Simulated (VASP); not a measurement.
# Ti23SiO48 (a cell with a defect) in VASP: single point with PBEsol

Aim: the single point of Ti23SiO48 (a cell with a defect) with PBEsol.

Everything below comes from runs of VASP 6.6.1. Logs are shortened: lines on timing, memory, paths and dates and some standing lists are left out, and cuts for length are marked.

## Step 1: The cell of the first run

The cell holds a defect, 72 atoms: a = 9.183 Å, b = 9.183 Å, c = 8.817 Å, α = 90.00°, β = 90.00°, γ = 90.00°.

## Step 2: Single point, PBEsol

The input, INCAR:

```
ALGO = Normal
EDIFF = 1E-6
ENCUT = 520
GGA = PS
GGA_COMPAT = False
ISIF = 2
ISMEAR = -1
LASPH = True
LCHARG = False
LREAL = Auto
LWAVE = False
NBANDS = 326
NELM = 120
PREC = Accurate
SIGMA = 0.05
```

The input, KPOINTS:

```
k-points
0
Gamma
  1 1 1
```

The input, POSCAR:

```
Ti23SiO48
1.0
    9.1828280000      0.0000000000      0.0000000000
    0.0000000000      9.1828280000      0.0000000000
    0.0000000000      0.0000000000      8.8166120000
Ti Si O
23 1 48
Direct
    0.0084390000      0.9965570000      0.0048750000
    0.0024370000      0.0024190000      0.3330040000
    0.9904660000      0.0020250000      0.6609780000
    0.9979930000      0.5023230000      0.0002740000
    0.9998590000      0.4999420000      0.3329780000
    0.0022870000      0.4972750000      0.6657370000
    0.4970470000      0.0024670000      0.9996710000
    0.4996610000      0.9999620000      0.3330280000
    0.5034530000      0.9972590000      0.6663940000
    0.5136610000      0.4899070000      0.9978880000
    0.4868870000      0.5105040000      0.6681020000
    0.2565630000      0.2598550000      0.1734190000
    0.2530630000      0.2486900000      0.5057270000
    0.2466910000      0.2471610000      0.8382550000
    0.2635050000      0.7361360000      0.1660860000
    0.2496430000      0.7504740000      0.4966610000
    0.2455770000      0.7546560000      0.8323660000
    0.7503510000      0.2492120000      0.1690940000
    0.7363820000      0.2636590000      0.4995090000
    0.7548400000      0.2454650000      0.8333230000
    0.7482130000      0.7524770000      0.1616750000
    0.7449230000      0.7413750000      0.4916050000
    0.7522490000      0.7508580000      0.8280980000
    0.5003540000      0.5003040000      0.3329750000
    0.1530520000      0.1526590000      0.0007100000
    0.1553550000      0.1554520000      0.3323460000
    0.1533850000      0.1529610000      0.6656040000
    0.1548870000      0.6503840000      0.0007760000
    0.1525820000      0.6518810000      0.3330550000
    0.1563330000      0.6493260000      0.6655140000
    0.6496030000      0.1559230000      0.0003670000
    0.6522850000      0.1521260000      0.3330150000
    0.6498790000      0.1554570000      0.6651940000
    0.6527310000      0.6499940000      0.9998850000
    0.6437570000      0.6436310000      0.3335520000
    0.6498320000      0.6522410000      0.6663820000
    0.3501680000      0.3476780000      0.9996870000
    0.3565530000      0.3566050000      0.3323520000
    0.3475500000      0.3500460000      0.6660800000
    0.3502410000      0.8446400000      0.0007320000
    0.3477630000      0.8479830000      0.3328790000
    0.3506530000      0.8440760000      0.6655660000
    0.8439420000      0.3506360000      0.0004130000
    0.8474510000      0.3482290000      0.3329270000
    0.8453250000      0.3495880000      0.6651380000
    0.8469430000      0.8470890000      0.0000450000
    0.8443750000      0.8441220000      0.3335890000
    0.8470380000      0.8471500000      0.6655660000
    0.0980160000      0.4023620000      0.1659140000
    0.0975960000      0.4019720000      0.4992330000
    0.0965630000      0.4008910000      0.8336240000
    0.0975400000      0.9024790000      0.1672730000
    0.0982090000      0.9018440000      0.4995910000
    0.0985930000      0.9013600000      0.8331540000
    0.5925620000      0.4074060000      0.1810970000
    0.5925180000      0.4075320000      0.4834560000
    0.5966610000      0.4038770000      0.8286240000
    0.5978500000      0.9024770000      0.1661430000
    0.5979670000      0.9023470000      0.4995860000
    0.5990020000      0.9034340000      0.8335290000
    0.4021330000      0.0977990000      0.1665420000
    0.4022730000      0.0976640000      0.4997310000
    0.4012110000      0.0965370000      0.8325600000
    0.4077020000      0.5926780000      0.1825340000
    0.4076840000      0.5928220000      0.4848610000
    0.4034450000      0.5961210000      0.8374560000
    0.9019500000      0.0982770000      0.1662200000
    0.9024590000      0.0974830000      0.4985940000
    0.9015850000      0.0986190000      0.8325970000
    0.9026720000      0.5979160000      0.1665890000
    0.9022680000      0.5975350000      0.5002840000
    0.9035660000      0.5989330000      0.8323890000
```

Potentials or basis: VASP PAW PBE potentials, release 64 (Ti_sv, Si, O).

On the command line:

```sh
$ cat potpaw_PBE.64/Ti_sv/POTCAR potpaw_PBE.64/Si/POTCAR potpaw_PBE.64/O/POTCAR > POTCAR
$ mpirun -np 1 vasp_gam > vasp.out
```

OUTCAR:

```text
EDIFF = 1E-6
   ENCUT = 520
   GGA = PS
   ISIF = 2
   ISMEAR = -1
   LASPH = True
   LREAL = Auto
   NELM = 120
   PREC = Accurate

 ion  position               nearest neighbor table
   1  0.008  0.997  0.005-  52 1.86  54 1.93  25 1.95  67 1.96  46 2.02  69 2.04   2 2.89
   2  0.002  0.002  0.333-  68 1.93  52 1.93  53 1.95  67 1.95  26 1.99  47 2.05   3 2.89   1 2.89

   3  0.990  0.002  0.661-  68 1.86  69 1.93  48 1.94  53 1.96  54 2.04  27 2.04   2 2.89
   4  0.998  0.502  0.000-  70 1.92  72 1.93  49 1.95  51 1.96  28 1.98  43 1.99
   5  1.000  0.500  0.333-  70 1.94  50 1.94  71 1.94  49 1.95  44 1.97  29 1.98
   6  0.002  0.497  0.666-  50 1.92  51 1.93  71 1.95  72 1.96  45 1.98  30 1.99
   7  0.497  0.002  1.000-  61 1.92  63 1.92  60 1.96  58 1.96  40 1.98  31 1.99
   8  0.500  1.000  0.333-  61 1.94  62 1.94  59 1.94  58 1.94  41 1.97  32 1.98
   9  0.503  0.997  0.666-  59 1.92  60 1.92  63 1.96  62 1.97  33 1.98  42 1.99
  10  0.514  0.490  0.998-  57 1.85  55 1.93  34 1.95  37 1.99  66 1.99  64 2.12  24 2.96
  11  0.487  0.511  0.668-  66 1.85  65 1.93  39 1.95  36 1.98  57 1.99  56 2.12  24 2.96
  12  0.257  0.260  0.173-  38 1.90  37 1.93  26 1.94  49 1.96  61 2.00  25 2.05
  13  0.253  0.249  0.506-  27 1.90  39 1.90  62 1.95  26 1.97  50 2.01  38 2.05
  14  0.247  0.247  0.838-  25 1.88  37 1.94  27 1.95  51 1.97  63 1.98  39 2.01
  15  0.264  0.736  0.166-  64 1.87  28 1.93  40 1.94  29 1.95  41 1.95  52 2.16  16 2.92
  16  0.250  0.750  0.497-  29 1.92  41 1.92  30 1.95  42 1.95  53 1.97  65 2.05  15 2.92
  17  0.246  0.755  0.832-  54 1.91  42 1.94  30 1.94  40 1.95  28 1.95  66 2.05
  18  0.750  0.249  0.169-  32 1.92  44 1.93  31 1.95  43 1.95  67 1.96  55 2.05  19 2.92
  19  0.736  0.264  0.500-  56 1.87  33 1.94  45 1.94  32 1.95  44 1.95  68 2.16  18 2.92
  20  0.755  0.245  0.833-  69 1.91  43 1.94  31 1.94  45 1.95  33 1.95  57 2.06
  21  0.748  0.752  0.162-  46 1.90  34 1.92  47 1.95  58 1.95  70 2.01  35 2.05  22 2.91
  22  0.745  0.741  0.492-  35 1.90  47 1.91  36 1.95  71 1.96  59 2.00  48 2.04  21 2.91
  23  0.752  0.751  0.828-  48 1.90  36 1.93  46 1.96  72 1.97  60 1.99  34 2.00
  24  0.500  0.500  0.333-  56 1.79  64 1.79  55 1.80  65 1.80  35 1.86  38 1.87  10 2.96  11 2.96

  25  0.153  0.153  0.001-  14 1.88   1 1.95  12 2.05
  26  0.155  0.155  0.332-  12 1.94  13 1.97   2 1.99
  27  0.153  0.153  0.666-  13 1.90  14 1.95   3 2.04
  28  0.155  0.650  0.001-  15 1.93  17 1.95   4 1.98
  29  0.153  0.652  0.333-  16 1.92  15 1.95   5 1.98
  30  0.156  0.649  0.666-  17 1.94  16 1.95   6 1.99
[... 40 lines left out ...]
  71  0.902  0.598  0.500-   5 1.94   6 1.95  22 1.96
  72  0.904  0.599  0.832-   4 1.93   6 1.96  23 1.97

  LATTYP: Found a simple tetragonal cell.
 ALAT       =     9.1828280000
 C/A-ratio  =     0.9601194752

  Lattice vectors:

 A1 = (   9.1828280000,   0.0000000000,   0.0000000000)
 A2 = (   0.0000000000,   9.1828280000,   0.0000000000)
 A3 = (   0.0000000000,   0.0000000000,   8.8166120000)

Analysis of symmetry for initial positions (statically):
=====================================================================
 Subroutine PRICEL returns:
 Original cell was already a primitive cell.

 Routine SETGRP: Setting up the symmetry group for a
 simple tetragonal supercell.

 Subroutine GETGRP returns: Found  1 space group operations
 (whereof  1 operations were pure point group operations)
 out of a pool of 16 trial point group operations.

The static configuration has the point symmetry C_1 .

Analysis of symmetry for dynamics (positions and initial velocities):
=====================================================================
 Subroutine PRICEL returns:
 Original cell was already a primitive cell.

 Routine SETGRP: Setting up the symmetry group for a
 simple tetragonal supercell.

 Subroutine GETGRP returns: Found  1 space group operations
 (whereof  1 operations were pure point group operations)
 out of a pool of 16 trial point group operations.

The dynamic configuration has the point symmetry C_1 .

 Subroutine INISYM returns: Found  1 space group operations
 (whereof  1 operations are pure point group operations),
 and found     1 'primitive' translations

[... 181 lines left out ...]
  Shift w.r.t. Gamma in fractional coordinates (k-lattice)
     0.000000000  0.000000000  0.000000000

 Subroutine IBZKPT returns following result:
 ===========================================

 Found      1 irreducible k-points:

 Following reciprocal coordinates:
            Coordinates               Weight
  0.000000  0.000000  0.000000      1.000000
   k-points           NKPTS =      1   k-points in BZ     NKDIM =      1   number of bands    NBANDS=    326
   number of dos      NEDOS =    301   number of ions     NIONS =     72
   total plane-waves  NPLWV = 343000
   dimension x,y,z NGX =    70 NGY =   70 NGZ =   70
   dimension x,y,z NGXF=   140 NGYF=  140 NGZF=  140
   ions per type =              23   1  48
   NGX,Y,Z   is equivalent  to a cutoff of  12.67, 12.67, 13.20 a.u.
   NGXF,Y,Z  is equivalent  to a cutoff of  25.35, 25.35, 26.40 a.u.
 SYSTEM =  unknown system
   PREC   = accura    normal or accurate (medium, high low for compatibility)
   ISTART =      0    job   : 0-new  1-cont  2-samecut
   ICHARG =      2    charge: 1-file 2-atom 10-const
   ISPIN  =      1    spin polarized calculation?
   LNONCOLLINEAR =      F non collinear calculations
   LSORBIT =      F    spin-orbit coupling
   LASPH  =      T    aspherical Exc in radial PAW
   ENCUT  =  520.0 eV  38.22 Ry    6.18 a.u.  17.07 17.07 16.39*2*pi/ulx,y,z
   NELM   =    120;   NELMIN=  2; NELMDL= -5     # of ELM steps
   EDIFF  = 0.1E-05   stopping-criterion for ELM
   LREAL  =      T    real-space projection
   EDIFFG = 0.1E-04   stopping-criterion for IOM
   NSW    =      0    number of steps for IOM
   IBRION =     -1    ionic relax: 0-MD 1-quasi-New 2-CG
   NFREE  =      0    steps in history (QN), initial steepest desc. (CG)
   ISIF   =      2    stress and relaxation
   ISYM   =      2    0-nonsym 1-usesym 2-fastsym
   POTIM  = 0.5000    time-step for ionic-motion
   TEBEG  =    0.0;   TEEND  =   0.0 temperature during run
   PSTRESS=    0.0 pullay stress
   NELECT =     568.0000    total number of electrons
   NUPDOWN=      -1.0000    fix difference up-down
   EMIN   =  10.00;   EMAX   =-10.00  energy-range for DOS
   EFERMI =   0.00;   METHOD = LEGACY
   ISMEAR =    -1;   SIGMA  =   0.05  broadening in eV -4-tet -1-fermi 0-gaus
   EFERMI_NEDOS =   21; number of points for ismear=-14 and -15
   IALGO  =     38    algorithm
   IMIX   =      4    mixing-type and parameters
     AMIX     =   0.40;   BMIX     =  1.00
     AMIX_MAG =   1.60;   BMIX_MAG =  1.00
  volume/ion in A,a.u.               =      10.33        69.68
  Fermi-wavevector in a.u.,A,eV,Ry     =   1.496601  2.828166 30.474532  2.239815
  Thomas-Fermi vector in A             =   2.608597
   LORBIT       =      0    0 simple, 1 ext, 2 COOP (PROOUT), +10 PAW based schemes
   GGA     = PS    functional components
   LHFCALC =     F    Hartree Fock is set to
   AEXX    =    0.0000 exact exchange contribution
   IVDW    =     0    specifies the selected vdW correction
   LEPSILON=     F    determine dielectric tensor
   LRPA    =     F    only Hartree local field effects (RPA)
 non-spin polarized calculation
  energy-cutoff  :      520.00
  volume of cell :      743.45
 maximum number of plane-waves:      9999
 NGX is ok and might be reduce to    70

 number of electron     568.0000014 magnetization

 Free energy of the ion-electron system (eV)
  ---------------------------------------------------
  ext. energy  EPLUGINS =         0.00000000
  ---------------------------------------------------
  free energy    TOTEN  =      -668.20621405 eV

  energy without entropy =     -668.20621398  energy(sigma->0) =     -668.20621401

 E-fermi :   5.7076     XC(G=0): -11.7093

 val. band max:        4.8176985484   @ k =   0.0000   0.0000   0.0000
 cond. band min:       6.6149061047   @ k =   0.0000   0.0000   0.0000
 fundamental gap:      1.7972075562
 Fermi energy:         5.7075631245

 k-point     1 :       0.0000    0.0000    0.0000
  band No.  band energies     occupation
      1     -51.8840      2.00000
      2     -51.8799      2.00000
      3     -51.8770      2.00000
      4     -51.8747      2.00000
      5     -51.8614      2.00000
      6     -51.8596      2.00000
[... 288 lines left out ...]
    295       7.1022      0.00000
    296       7.1459      0.00000
 [bands above 296 left out]

------------------------ aborting loop because EDIFF is reached ----------------------------------------

  FORCE on cell =-STRESS in cart. coord.  units (eV):
  Direction    XX          YY          ZZ          XY          YZ          ZX
  --------------------------------------------------------------------------------------
  -------------------------------------------------------------------------------------
  Total       -5.6681568     -5.6753315     -2.2052977     -2.2622977      0.0393125     -0.3965619
  in kB      -12.2151221    -12.2305839     -4.7525116     -4.8753490      0.0847202     -0.8546080
  external PRESSURE =      -9.7327392 kB  Pullay stress =       0.0000000 kB

 VOLUME and BASIS-vectors are now :
 -----------------------------------------------------------------------------
  energy-cutoff  :      520.00
  volume of cell :      743.45
      direct lattice vectors                 reciprocal lattice vectors
     9.182828000  0.000000000  0.000000000     0.108898914  0.000000000  0.000000000
     0.000000000  9.182828000  0.000000000     0.000000000  0.108898914  0.000000000
     0.000000000  0.000000000  8.816612000     0.000000000  0.000000000  0.113422253

 POSITION                                       TOTAL-FORCE (eV/Angst)
 -----------------------------------------------------------------------------------
      0.07749      9.15121      0.04298         0.033226      0.000106      0.054908
      0.02238      0.02221      2.93597         0.003273      0.007055     -0.001716
      9.09528      0.01860      5.82759        -0.028453      0.003694     -0.044351
      9.16440      4.61275      0.00242        -0.002229      0.005007      0.006183
      9.18153      4.59088      2.93574        -0.007245      0.000614     -0.010125
      0.02100      4.56639      5.86954         0.010254     -0.006188     -0.006239
[... 64 lines left out ...]
      8.28537      5.48706      4.41081        -0.000266     -0.011849      0.008738
      8.29729      5.49990      7.33885         0.009045      0.005098     -0.020112
 -----------------------------------------------------------------------------------
    total drift:                                0.029291     -0.035686      0.013703

  FREE ENERGIE OF THE ION-ELECTRON SYSTEM (eV)
  ---------------------------------------------------
  free  energy   TOTEN  =      -668.2062140498 eV

  energy  without entropy=     -668.2062139783  energy(sigma->0) =     -668.20621401
```

Wall time 5.8 min (1 thread of Oxide Virtual Turin-like, shared host); peak memory 0.67 GiB.

Results:

| Quantity | Value |
| --- | --- |
| Free energy | -668.2062 eV |
| Pressure | -1.0 GPa |
| Largest force | 0.146 eV/Å |
| Band gap on the k mesh | 1.80 eV |

Forces on the atoms (eV/Å):
```
Ti   0.033  0.000  0.055
Ti   0.003  0.007 -0.002
Ti  -0.028  0.004 -0.044
Ti  -0.002  0.005  0.006
Ti  -0.007  0.001 -0.010
Ti   0.010 -0.006 -0.006
Ti  -0.008 -0.003 -0.009
Ti   0.004 -0.005 -0.009
Ti   0.000 -0.006  0.004
Ti   0.074 -0.069 -0.103
Ti  -0.047  0.094  0.101
Ti   0.025  0.018  0.046
Ti  -0.024 -0.019  0.047
Ti   0.001 -0.016  0.050
Ti   0.032 -0.019 -0.021
Ti  -0.016  0.006 -0.013
Ti  -0.035  0.027 -0.015
Ti   0.014 -0.021 -0.001
Ti  -0.027  0.010  0.036
Ti   0.028 -0.031  0.016
Ti   0.041  0.043 -0.033
Ti  -0.005 -0.008 -0.048
Ti  -0.014 -0.013 -0.061
Si   0.000  0.003  0.005
O   -0.018 -0.017 -0.004
O    0.010  0.007 -0.028
O   -0.007  0.004 -0.004
O    0.014 -0.011 -0.001
O   -0.025  0.001  0.004
O    0.003 -0.023  0.006
O   -0.018  0.015 -0.006
O   -0.010 -0.005  0.001
O    0.002 -0.010 -0.002
O   -0.041  0.005  0.013
O   -0.007 -0.017  0.003
O    0.021 -0.009  0.053
O   -0.031  0.005 -0.046
O   -0.008  0.001  0.004
O    0.031 -0.008 -0.016
O   -0.002  0.010  0.011
O    0.016  0.009 -0.001
O    0.011 -0.011  0.007
O   -0.008  0.022 -0.003
O    0.034 -0.001 -0.009
O   -0.013  0.010 -0.003
O    0.003 -0.003  0.009
O   -0.007 -0.002  0.024
O    0.014  0.019  0.005
O    0.006  0.002 -0.008
O    0.009  0.006 -0.025
O    0.000 -0.001  0.017
O    0.005 -0.016  0.002
O    0.017 -0.008  0.053
O   -0.020  0.022 -0.029
O   -0.012  0.031  0.065
O    0.003 -0.017 -0.020
O    0.045 -0.057 -0.086
O   -0.008 -0.016 -0.004
O   -0.019  0.006 -0.021
O    0.013  0.009  0.032
O    0.010  0.005  0.016
O    0.006  0.017  0.001
O   -0.018  0.000 -0.036
O   -0.008  0.017  0.024
O    0.009 -0.035 -0.067
O   -0.046  0.054  0.084
O   -0.022  0.006 -0.048
O   -0.002  0.005  0.001
O    0.017 -0.017  0.038
O   -0.009 -0.003  0.015
O    0.000 -0.012  0.009
O    0.009  0.005 -0.020
```

Stress tensor (GPa, compression positive):
```
-1.22 -0.49 -0.09
-0.49 -1.22  0.01
-0.09  0.01 -0.48
```

Levels at points of the mesh, in eV from the valence-band top:
```csv
k point,band 282,band 283,band 284,band 285,band 286,band 287
"(0.00, 0.00, 0.00)",-0.52,-0.51,0.00,1.80,1.85,1.93
```

Caveat: the k points lie up to 0.71 Å⁻¹ apart; the PAW data sets were made with another functional, which shifts forces and pressure a little.
